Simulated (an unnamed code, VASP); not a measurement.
CuO: VASP beside the unnamed code

INCAR

```
PREC = Accurate ; ENCUT = 820
EDIFF = 1E-6 ; ISMEAR = -1
SIGMA = 0.05 ; LREAL = F
LASPH = T ; NELM = 120
ALGO = Normal ; ISIF = 2
LWAVE = F ; LCHARG = F
GGA = B5 ; ALDAX = 1.0
AGGAX = 1.0 ; AGGAC = 1.0
ALDAC = 0.0 ; NBANDS = 33
GGA_COMPAT = F
```

KPOINTS

```
regular mesh
0
Gamma
  10 10 5
```

Contents of POSCAR:

```
CuO
1.0
    2.2940437287     -1.6763657078      0.0000000000
    2.2940437287      1.6763657078      0.0000000000
   -0.8326750593      0.0000000000      4.9546185987
Cu O
2 2
Direct
    0.5000000000      0.0000000000      0.5000000000
    0.0000000000      0.5000000000      0.0000000000
    0.4184000000      0.5816000000      0.7500000000
    0.5816000000      0.4184000000      0.2500000000
```

File input.yaml:

```yaml
crystal:
  lattice:
    - [2.2940437287, -1.6763657078, 0.0]
    - [2.2940437287, 1.6763657078, 0.0]
    - [-0.8326750593, 0.0, 4.9546185987]
  atoms:
    - { symbol: Cu, position: [0.5, 0.0, 0.5] }
    - { symbol: Cu, position: [0.0, 0.5, 0.0] }
    - { symbol: O, position: [0.4184, 0.5816, 0.75] }
    - { symbol: O, position: [0.5816, 0.4184, 0.25] }
hamiltonian:
  xc: blyp
  pseudopotentials: { kind: paw }
kpoints:
  mp_grid: { grid: [10, 10, 5] }
scf:
  occupations: { method: fermi_dirac, width: 0.05 }
output:
  forces: true
  stress: true
  eigenvalues: true
```

Alike in both runs: task single point; functional BLYP; k mesh 10 × 10 × 5; occupations fermi-dirac, width 0.05 eV; no spin polarisation.

```csv
,VASP,unnamed code
version,VASP 6.6.1,unnamed code
potentials or method,"VASP PAW PBE potentials, release 64 (Cu_sv_GW, O)",unnamed-code PAW
plane-wave cutoff (eV),820,420
valence electrons in the cell,50,50
```

The unnamed code gave:

| Item | Value |
| --- | --- |
| gap on the k mesh at the Fermi level (eV) | none |
| pressure (GPa) | 26.7 |
| traceless stress, the component that is largest in VASP (GPa) | -3.07 |
| rms of the force components (eV/Å) | 0.005 |

Question: Estimate VASP's values.

Answer: gap on the k mesh at the Fermi level (eV): none; pressure (GPa): 26.5; traceless stress, the component that is largest in VASP (GPa): -3.13; rms of the force components (eV/Å): 0.011.

VASP's potentials were made for PBE, not for BLYP. Atom by atom the forces differ by 0.016 eV/Å (rms over components). A gap of «none» marks a metal or a gap that the smearing closes.

Run times:

- unnamed code: 4.4 s of wall time on 2 threads of an Arm Neoverse V1, started by `dft run input.yaml --threads 2 --pin off --max-ram 5120MiB --backend cpu --events-out ev --progress --plain --runs-dir out`.

Each run was timed once on a host shared with other jobs, which can slow it. A run may also have computed things that aren't shown. The unnamed code was a development build.
